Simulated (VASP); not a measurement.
Wanted: the native input for a VASP 6.6.1 run.

| Quantity | Value |
| --- | --- |
| Task | single point |
| Functional | LDA |
| Potentials or basis | VASP PAW LDA potentials, release 64 (Cr_pv, O) |
| Cutoff | 520 eV |
| k mesh | 6 × 6 × 6 |
| Occupations | gaussian, width 0.15 eV |
| Spin | collinear spin, ferromagnetic start |
| Starting moments | [2.1, 2.1, 2.1, 2.1, 0.0, 0.0, 0.0, 0.0, 0.0, 0.0, 0.0, 0.0] μB |
| Dipole correction | no |
| Further INCAR settings | ALGO = Normal; EDIFF = 1e-06; NBANDS = 64 |

The structure of CrO2 lies in POSCAR:

```
CrO2
1.0
    2.9438080000      1.6996080000      4.6918320000
   -2.9438080000      1.6996080000      4.6918320000
    0.0000000000     -3.3992170000      4.6918320000
Cr O
4 8
Direct
    0.2449860000      0.2449860000      0.2449860000
    0.6309710000      0.1053880000      0.6309710000
    0.6309710000      0.6309710000      0.1053880000
    0.1053880000      0.6309710000      0.6309710000
    0.8650450000      0.3658690000      0.3658690000
    0.3658690000      0.3658690000      0.8650450000
    0.3658690000      0.8650450000      0.3658690000
    0.3787710000      0.3787710000      0.3787710000
    0.8649970000      0.8649970000      0.8649970000
    0.8755630000      0.4185590000      0.8755630000
    0.8755630000      0.8755630000      0.4185590000
    0.4185590000      0.8755630000      0.8755630000
```

One way to write it, as run:

INCAR

```
  PREC = Accurate
  ENCUT = 520
  EDIFF = 1E-6
  ISMEAR = 0
  SIGMA = 0.15
  LREAL = False
  LASPH = True
  NELM = 150
  ALGO = Normal
  ISIF = 2
  LWAVE = False
  LCHARG = True
  ISPIN = 2
  MAGMOM = 2.1 2.1 2.1 2.1 0 0 0 0 0 0 0 0
  LORBIT = 11
  LMAXMIX = 4
  LVHAR = True
  NBANDS = 64
  KPAR = 2
```

KPOINTS

```
regular mesh
0
Gamma
  6 6 6
```

Potentials or basis: VASP PAW LDA potentials, release 64 (Cr_pv, O).

Run with:

```console
$ cat potpaw_LDA.64/Cr_pv/POTCAR potpaw_LDA.64/O/POTCAR > POTCAR
$ mpirun -np 2 vasp_std > vasp.out
```

It gave:

```
Pressure                                              : -19.2 GPa
Largest force                                         : 1.686 eV/Å
Band gap on the k mesh                                : 0.03 eV (least direct gap 0.06 eV)
Net moment                                            : 8.00 μB per cell
Site moments                                          : Cr +1.85, +2.07 (each value once); O -0.06, -0.02, +0.00 (each value once) μB
Valence electrons inside the program's atomic spheres : Cr 10.84, 10.82 (each value once); O 4.95, 4.98, 4.94, 4.91 (each value once)
```

Caveat: the cell stands under tension; the smearing spreads over this small gap; the run started ferromagnetic, and an antiferromagnetic order may lie lower in energy; forces of over 1 eV/Å act on the atoms, so gaps and moduli don't describe the material at rest.

Run time: 12 min on 2 MPI ranks on Intel(R) Xeon(R) Platinum 8259CL CPU @ 2.50GHz (Skylake/Cascade Lake), with other jobs on the host, peak memory 0.52 GiB a rank.
